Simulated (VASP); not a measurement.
# MgCd4S3 (P-3m1) in VASP: single point with PBE

Aim: the single point of MgCd4S3 with PBE.

Program: VASP 6.6.1. These are calculated values, not measurements. Logs are shortened: lines on timing, memory, paths and dates and some standing lists are left out, and cuts for length are marked.

**1. The cell of the first run**

It takes space group P-3m1 (No. 164, trigonal). The conventional cell has a = 3.845 Å, b = 3.845 Å, c = 14.691 Å, α = 90.00°, β = 90.00°, γ = 120.00°. Mg (site symmetry -3m) has 6 S at 2.66 Å within 3.5 Å. Within 3.6 Å of Cd (site symmetry 3m) lie 1 Cd at 2.70 Å and 3 S at 2.73 Å. Within 3.6 Å of Cd (site symmetry 3m) lie 1 Cd at 2.70 Å and 3 S at 2.74 Å. Within 3.6 Å of S (site symmetry -3m) lie 6 Cd at 2.73 Å. Within 3.5 Å of S (site symmetry 3m) lie 3 Mg at 2.66 Å and 3 Cd at 2.74 Å.

**2. Single point, PBE**

INCAR reads:

```
SYSTEM = MgCd4S3
  ALGO = Normal
  EDIFF = 1E-6
  ENCUT = 600
  GGA = PE
  GGA_COMPAT = .FALSE.
  ISIF = 2
  ISMEAR = 0
  LASPH = .TRUE.
  LCHARG = .FALSE.
  LREAL = .FALSE.
  LWAVE = .FALSE.
  NBANDS = 44
  NELM = 120
  PREC = Accurate
  SIGMA = 0.1
```

KPOINTS reads:

```
k-points
0
G
  6 6 1
  0 0 0
```

POSCAR reads:

```
MgCd4S3
1.0
    3.8449827946      0.0000000000      0.0000000000
   -1.9224913973      3.3298527772      0.0000000000
    0.0000000000      0.0000000000     14.6914602697
Mg Cd S
1 4 3
Direct
    0.0000000000      0.0000000000      0.0000000000
    0.6666666667      0.3333333333      0.3919100662
    0.3333333333      0.6666666667      0.6080899338
    0.6666666667      0.3333333333      0.2083766586
    0.3333333333      0.6666666667      0.7916233414
    0.0000000000      0.0000000000      0.5000000000
    0.3333333333      0.6666666667      0.0992124231
    0.6666666667      0.3333333333      0.9007875769
```

Potentials or basis: VASP PAW PBE potentials, release 64 (Mg, Cd, S).

Started as:

```
$ cat potpaw_PBE.64/Mg/POTCAR potpaw_PBE.64/Cd/POTCAR potpaw_PBE.64/S/POTCAR > POTCAR
$ mpirun -np 1 vasp_std > vasp.out
```

OUTCAR:

```text
SYSTEM = MgCd4S3
   EDIFF = 1E-6
   ENCUT = 600
   GGA = PE
   ISIF = 2
   ISMEAR = 0
   LASPH = .TRUE.
   LREAL = .FALSE.
   NELM = 120
   PREC = Accurate

 ion  position               nearest neighbor table
   1  0.000  0.000  0.000-   7 2.66   8 2.66   7 2.66   8 2.66   8 2.66   7 2.66
   2  0.667  0.333  0.392-   4 2.70   6 2.73   6 2.73   6 2.73
   3  0.333  0.667  0.608-   5 2.70   6 2.73   6 2.73   6 2.73
   4  0.667  0.333  0.208-   2 2.70   7 2.74   7 2.74   7 2.74
   5  0.333  0.667  0.792-   3 2.70   8 2.74   8 2.74   8 2.74
   6  0.000  0.000  0.500-   2 2.73   3 2.73   3 2.73   2 2.73   2 2.73   3 2.73
   7  0.333  0.667  0.099-   1 2.66   1 2.66   1 2.66   4 2.74   4 2.74   4 2.74
   8  0.667  0.333  0.901-   1 2.66   1 2.66   1 2.66   5 2.74   5 2.74   5 2.74

  LATTYP: Found a hexagonal cell.
 ALAT       =     3.8449827946
 C/A-ratio  =     3.8209430457

  Lattice vectors:

 A1 = (   3.8449827946,   0.0000000000,   0.0000000000)
 A2 = (  -1.9224913973,   3.3298527772,   0.0000000000)
 A3 = (   0.0000000000,   0.0000000000,  14.6914602697)

Analysis of symmetry for initial positions (statically):
=====================================================================
 Subroutine PRICEL returns:
 Original cell was already a primitive cell.

 Routine SETGRP: Setting up the symmetry group for a
 hexagonal supercell.

 Subroutine GETGRP returns: Found 12 space group operations
 (whereof 12 operations were pure point group operations)
 out of a pool of 24 trial point group operations.

The static configuration has the point symmetry D_3d.

Analysis of symmetry for dynamics (positions and initial velocities):
=====================================================================
 Subroutine PRICEL returns:
 Original cell was already a primitive cell.

 Routine SETGRP: Setting up the symmetry group for a
 hexagonal supercell.

 Subroutine GETGRP returns: Found 12 space group operations
 (whereof 12 operations were pure point group operations)
 out of a pool of 24 trial point group operations.

The dynamic configuration has the point symmetry D_3d.

 Subroutine INISYM returns: Found 12 space group operations
 (whereof 12 operations are pure point group operations),
 and found     1 'primitive' translations

----------------------------------------------------------------------------------------

                                     Primitive cell

  volume of cell :     188.0981

  direct lattice vectors                    reciprocal lattice vectors
     3.844982795  0.000000000  0.000000000     0.260079187  0.150156789  0.000000000
    -1.922491397  3.329852777  0.000000000     0.000000000  0.300313577  0.000000000
     0.000000000  0.000000000 14.691460270     0.000000000  0.000000000  0.068066753

  length of vectors
     3.844982795  3.844982795 14.691460270     0.300313577  0.300313577  0.068066753

  position of ions in fractional coordinates (direct lattice)
     0.000000000  0.000000000  0.000000000
     0.666666667  0.333333333  0.391910066
     0.333333333  0.666666667  0.608089934
     0.666666667  0.333333333  0.208376659
     0.333333333  0.666666667  0.791623341
     0.000000000  0.000000000  0.500000000
     0.333333333  0.666666667  0.099212423
     0.666666667  0.333333333  0.900787577

  ion indices of the primitive-cell ions
   primitive index   ion index
                 1           1
                 2           2
                 3           3
                 4           4
                 5           5
                 6           6
                 7           7
                 8           8

----------------------------------------------------------------------------------------

 KPOINTS: k-points

Automatic generation of k-mesh.
 Grid dimensions read from file:
 generate k-points for:    6    6    1

 Generating k-lattice:

  Cartesian coordinates                     Fractional coordinates (reciprocal lattice)
     0.043346531  0.025026131  0.000000000     0.166666667  0.000000000  0.000000000
     0.000000000  0.050052263  0.000000000     0.000000000  0.166666667  0.000000000
     0.000000000  0.000000000  0.068066753     0.000000000  0.000000000  1.000000000

  Length of vectors
     0.050052263  0.050052263  0.068066753

  Shift w.r.t. Gamma in fractional coordinates (k-lattice)
     0.000000000  0.000000000  0.000000000

 Subroutine IBZKPT returns following result:
 ===========================================

 Found      7 irreducible k-points:

 Following reciprocal coordinates:
            Coordinates               Weight
  0.000000  0.000000  0.000000      1.000000
  0.166667  0.000000  0.000000      6.000000
  0.333333 -0.000000  0.000000      6.000000
  0.500000  0.000000  0.000000      3.000000
  0.166667  0.166667  0.000000      6.000000
  0.333333  0.166667  0.000000     12.000000
  0.333333  0.333333  0.000000      2.000000
   k-points           NKPTS =      7   k-points in BZ     NKDIM =      7   number of bands    NBANDS=     44
   number of dos      NEDOS =    301   number of ions     NIONS =      8
   total plane-waves  NPLWV = 122880
   dimension x,y,z NGX =    32 NGY =   32 NGZ =  120
   dimension x,y,z NGXF=    64 NGYF=   64 NGZF=  240
   ions per type =               1   4   3
   NGX,Y,Z   is equivalent  to a cutoff of  13.84, 13.84, 13.58 a.u.
   NGXF,Y,Z  is equivalent  to a cutoff of  27.67, 27.67, 27.16 a.u.
 SYSTEM =  MgCd4S3
   PREC   = accura    normal or accurate (medium, high low for compatibility)
   ISTART =      0    job   : 0-new  1-cont  2-samecut
   ICHARG =      2    charge: 1-file 2-atom 10-const
   ISPIN  =      1    spin polarized calculation?
   LNONCOLLINEAR =      F non collinear calculations
   LSORBIT =      F    spin-orbit coupling
   LASPH  =      T    aspherical Exc in radial PAW
   ENCUT  =  600.0 eV  44.10 Ry    6.64 a.u.   7.68  7.68 29.34*2*pi/ulx,y,z
   NELM   =    120;   NELMIN=  2; NELMDL= -5     # of ELM steps
   EDIFF  = 0.1E-05   stopping-criterion for ELM
   LREAL  =      F    real-space projection
   EDIFFG = 0.1E-04   stopping-criterion for IOM
   NSW    =      0    number of steps for IOM
   IBRION =     -1    ionic relax: 0-MD 1-quasi-New 2-CG
   NFREE  =      0    steps in history (QN), initial steepest desc. (CG)
   ISIF   =      2    stress and relaxation
   ISYM   =      2    0-nonsym 1-usesym 2-fastsym
   POTIM  = 0.5000    time-step for ionic-motion
   TEBEG  =    0.0;   TEEND  =   0.0 temperature during run
   PSTRESS=    0.0 pullay stress
   NELECT =      68.0000    total number of electrons
   NUPDOWN=      -1.0000    fix difference up-down
   EMIN   =  10.00;   EMAX   =-10.00  energy-range for DOS
   EFERMI =   0.00;   METHOD = LEGACY
   ISMEAR =     0;   SIGMA  =   0.10  broadening in eV -4-tet -1-fermi 0-gaus
   EFERMI_NEDOS =   21; number of points for ismear=-14 and -15
   IALGO  =     38    algorithm
   IMIX   =      4    mixing-type and parameters
     AMIX     =   0.40;   BMIX     =  1.00
     AMIX_MAG =   1.60;   BMIX_MAG =  1.00
  volume/ion in A,a.u.               =      23.51       158.67
  Fermi-wavevector in a.u.,A,eV,Ry     =   1.166227  2.203849 18.505078  1.360085
  Thomas-Fermi vector in A             =   2.302743
   LORBIT       =      0    0 simple, 1 ext, 2 COOP (PROOUT), +10 PAW based schemes
   GGA     = PE    functional components
   LHFCALC =     F    Hartree Fock is set to
   AEXX    =    0.0000 exact exchange contribution
   IVDW    =     0    specifies the selected vdW correction
   LEPSILON=     F    determine dielectric tensor
   LRPA    =     F    only Hartree local field effects (RPA)
 non-spin polarized calculation
 Gauss-broadening in eV      SIGMA  =   0.10
  energy-cutoff  :      600.00
  volume of cell :      188.10
 maximum number of plane-waves:      6329
 NGX is ok and might be reduce to    32

 number of electron      68.0000005 magnetization

 Free energy of the ion-electron system (eV)
  ---------------------------------------------------
  ext. energy  EPLUGINS =         0.00000000
  ---------------------------------------------------
  free energy    TOTEN  =       -21.39116047 eV

  energy without entropy =      -21.39116047  energy(sigma->0) =      -21.39116047

 E-fermi :   2.3688     XC(G=0):  -9.5289

 val. band max:        1.8803614478   @ k =   0.1667   0.0000   0.0000
 cond. band min:       2.8483582986   @ k =   0.0000   0.0000   0.0000
 fundamental gap:      0.9679968508
 Fermi energy:         2.3688001449

 k-point     1 :       0.0000    0.0000    0.0000
  band No.  band energies     occupation
      1     -10.9134      2.00000
      2     -10.7015      2.00000
      3     -10.2753      2.00000
      4      -6.2895      2.00000
      5      -6.2807      2.00000
      6      -5.9516      2.00000
[... 36 lines left out ...]
     43       8.5237      0.00000
     44       9.3940      0.00000

 k-point     2 :       0.1667    0.0000    0.0000
  band No.  band energies     occupation
      1     -10.7466      2.00000
      2     -10.5779      2.00000
      3     -10.1709      2.00000
      4      -6.2731      2.00000
      5      -6.2699      2.00000
      6      -5.9734      2.00000
[... 36 lines left out ...]
     43       8.5222      0.00000
     44       8.7803      0.00000

 k-point     3 :       0.3333   -0.0000    0.0000
  band No.  band energies     occupation
      1     -10.3541      2.00000
      2     -10.3155      2.00000
      3      -9.9720      2.00000
      4      -6.2616      2.00000
      5      -6.2437      2.00000
      6      -6.0154      2.00000
[... 36 lines left out ...]
     43       8.2098      0.00000
     44       8.3640      0.00000

 k-point     4 :       0.5000    0.0000    0.0000
  band No.  band energies     occupation
      1     -10.1765      2.00000
      2     -10.0877      2.00000
      3      -9.9126      2.00000
      4      -6.2577      2.00000
      5      -6.2299      2.00000
      6      -6.0375      2.00000
[... 36 lines left out ...]
     43       7.7374      0.00000
     44       7.9333      0.00000

 k-point     5 :       0.1667    0.1667    0.0000
  band No.  band energies     occupation
      1     -10.4645      2.00000
      2     -10.3837      2.00000
      3     -10.0173      2.00000
      4      -6.2585      2.00000
      5      -6.2535      2.00000
      6      -6.0038      2.00000
[... 36 lines left out ...]
     43       7.5855      0.00000
     44       8.4781      0.00000

 k-point     6 :       0.3333    0.1667    0.0000
  band No.  band energies     occupation
      1     -10.1790      2.00000
      2     -10.1080      2.00000
      3      -9.8973      2.00000
      4      -6.2501      2.00000
      5      -6.2349      2.00000
      6      -6.0326      2.00000
[... 36 lines left out ...]
     43       7.7283      0.00000
     44       8.0510      0.00000

 k-point     7 :       0.3333    0.3333    0.0000
  band No.  band energies     occupation
      1     -10.1102      2.00000
      2      -9.9204      2.00000
      3      -9.9204      2.00000
      4      -6.2375      2.00000
      5      -6.2375      2.00000
      6      -6.0347      2.00000
[... 36 lines left out ...]
     43       8.0668      0.00000
     44       8.4087      0.00000

------------------------ aborting loop because EDIFF is reached ----------------------------------------

  FORCE on cell =-STRESS in cart. coord.  units (eV):
  Direction    XX          YY          ZZ          XY          YZ          ZX
  --------------------------------------------------------------------------------------
  -------------------------------------------------------------------------------------
  Total        0.0823844      0.0823844      0.2422820     -0.0000000      0.0000000      0.0000000
  in kB        0.7017314      0.7017314      2.0637037     -0.0000000      0.0000000      0.0000000
  external PRESSURE =       1.1557222 kB  Pullay stress =       0.0000000 kB

 VOLUME and BASIS-vectors are now :
 -----------------------------------------------------------------------------
  energy-cutoff  :      600.00
  volume of cell :      188.10
      direct lattice vectors                 reciprocal lattice vectors
     3.844982795  0.000000000  0.000000000     0.260079187  0.150156789  0.000000000
    -1.922491397  3.329852777  0.000000000     0.000000000  0.300313577  0.000000000
     0.000000000  0.000000000 14.691460270     0.000000000  0.000000000  0.068066753

 POSITION                                       TOTAL-FORCE (eV/Angst)
 -----------------------------------------------------------------------------------
      0.00000      0.00000      0.00000         0.000000     -0.000000      0.000000
      1.92249      1.10995      5.75773         0.000000     -0.000000     -0.059998
     -0.00000      2.21990      8.93373        -0.000000      0.000000      0.059998
      1.92249      1.10995      3.06136         0.000000      0.000000      0.035378
     -0.00000      2.21990     11.63010         0.000000     -0.000000     -0.035378
      0.00000      0.00000      7.34573         0.000000     -0.000000      0.000000
     -0.00000      2.21990      1.45758         0.000000     -0.000000     -0.044364
      1.92249      1.10995     13.23388        -0.000000      0.000000      0.044364
 -----------------------------------------------------------------------------------
    total drift:                               -0.000000      0.000000      0.000000

  FREE ENERGIE OF THE ION-ELECTRON SYSTEM (eV)
  ---------------------------------------------------
  free  energy   TOTEN  =       -21.3911604652 eV

  energy  without entropy=      -21.3911604652  energy(sigma->0) =      -21.39116047
```

Run time: 79 s. Hardware: 1 thread of Intel Xeon 8481C, shared host; peak memory 0.37 GiB.

What came out:

* Free energy: -21.3912 eV
* Pressure: 0.1 GPa
* Largest force: 0.060 eV/Å
* Band gap on the k mesh: 0.97 eV (least direct gap 1.05 eV)

Forces in eV/Å, atoms in the order of the input:
```
Mg   0.000  0.000  0.000
Cd   0.000  0.000 -0.060
Cd   0.000  0.000  0.060
Cd   0.000  0.000  0.035
Cd   0.000  0.000 -0.035
S    0.000  0.000  0.000
S    0.000  0.000 -0.044
S    0.000  0.000  0.044
```

Stress tensor (GPa, compression positive):
```
0.07 0.00 0.00
0.00 0.07 0.00
0.00 0.00 0.21
```

Levels at points of the mesh, in eV from the valence-band top:
```csv
k point,band 30,band 31,band 32,band 33,band 34,band 35,band 36,band 37,band 38,band 39
"(0.00, 0.00, 0.00)",-0.73,-0.73,-0.58,-0.58,-0.09,0.97,3.07,3.25,4.88,5.89
"(0.50, 0.00, 0.00)",-1.96,-1.38,-1.31,-1.27,-0.01,1.33,1.98,2.45,3.53,3.70
```

Caveat: the k points lie up to 0.43 Å⁻¹ apart. A k mesh can miss the band edges.
